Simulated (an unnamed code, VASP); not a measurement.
**LiH in VASP and in the unnamed code**

Contents of INCAR:

```
ALGO = Normal
EDIFF = 1E-6
EDIFFG = -0.04
ENCUT = 600
GGA = PE
IBRION = 2
ISIF = 3
ISMEAR = 0
LASPH = True
LCHARG = False
LREAL = False
LWAVE = False
NELM = 100
NSW = 90
PREC = Accurate
SIGMA = 0.1
```

Contents of KPOINTS:

```
k-points
0
Gamma
  6 6 6
```

File POSCAR:

```
LiH
1.0
    3.0697111148      0.0000000000      0.0000000000
   -0.6373210296      3.4984188260      0.0000000000
   -0.4910684469     -0.5537119519      3.5442889524
Li H
2 2
Direct
    0.7500000000      0.6925374059      0.9418391313
    0.2500000000      0.3074625941      0.0581608687
    0.3333333333      0.7500000000      0.3890125871
    0.6666666667      0.2500000000      0.6109874129
```

Input for the unnamed code:

```yaml
crystal:
  lattice:
    - [3.0697111148, 0.0, 0.0]
    - [-0.6373210296, 3.498418826, 0.0]
    - [-0.4910684469, -0.5537119519, 3.5442889524]
  atoms:
    - { symbol: Li, position: [0.75, 0.6925374059, 0.9418391313] }
    - { symbol: Li, position: [0.25, 0.3074625941, 0.0581608687] }
    - { symbol: H, position: [0.3333333333, 0.75, 0.3890125871] }
    - { symbol: H, position: [0.6666666667, 0.25, 0.6109874129] }
basis:
  ecutwfc: 420
kpoints:
  mp_grid: { grid: [6, 6, 6] }
hamiltonian:
  xc: pbe
scf:
  occupations: { method: gaussian, width: 0.1 }
  lower_state_search: "off"
output:
  forces: true
  stress: true
  eigenvalues: true
relax:
  adjacent_minimum: "off"
  f_tol: 0.04
  max_steps: 70
  cell: { stress_tol: 0.4 }
```

Alike in both runs: task relaxation of cell and atoms; functional PBE; k mesh 6 × 6 × 6; occupations gaussian, width 0.1 eV; no spin polarisation.

|  | VASP | unnamed code |
| --- | --- | --- |
| version | VASP 6.6.1 | unnamed code |
| potentials or method | VASP PAW PBE potentials, release 64 (Li_sv, H), cutoff 600 eV | scalar-relativistic, plane waves, PAW |
| valence electrons in the cell | 8 | 8 |

|  | VASP | unnamed code | unnamed code less VASP |
| --- | --- | --- | --- |
| gap on the k mesh at the Fermi level, each at its own relaxed structure (eV) | 2.88 | 2.91 | +0.031 |
| relaxed volume (Å³/atom) | 7.97 | 8.04 | +0.062 |
| relaxed cell length with the largest relative difference (Å) | 3.973 | 4.005 | +0.0326 |

Noted on VASP's run: the cutoff is short for stress, so the pressure is rough; the volume moved by over 15 %.

Time and hardware:

|  | VASP | unnamed code |
| --- | --- | --- |
| wall time | not given | 20 s |
| run on | 1 core | 1 thread |
| processor | Intel Xeon 6975P-C (Granite Rapids) | Arm Neoverse V1 |
| launch command | `mpirun -np 1 vasp_std > vasp.out` | `dft run input.yaml --threads 1 --pin off --max-ram 2560MiB --backend cpu --events-out ev --progress --plain --runs-dir out` |

Each time is that of a single run on a shared host, so it is rough. The unnamed code's time covers its whole relaxation, of 8 steps. The unnamed code was a development build. These times show the scale of the cost.
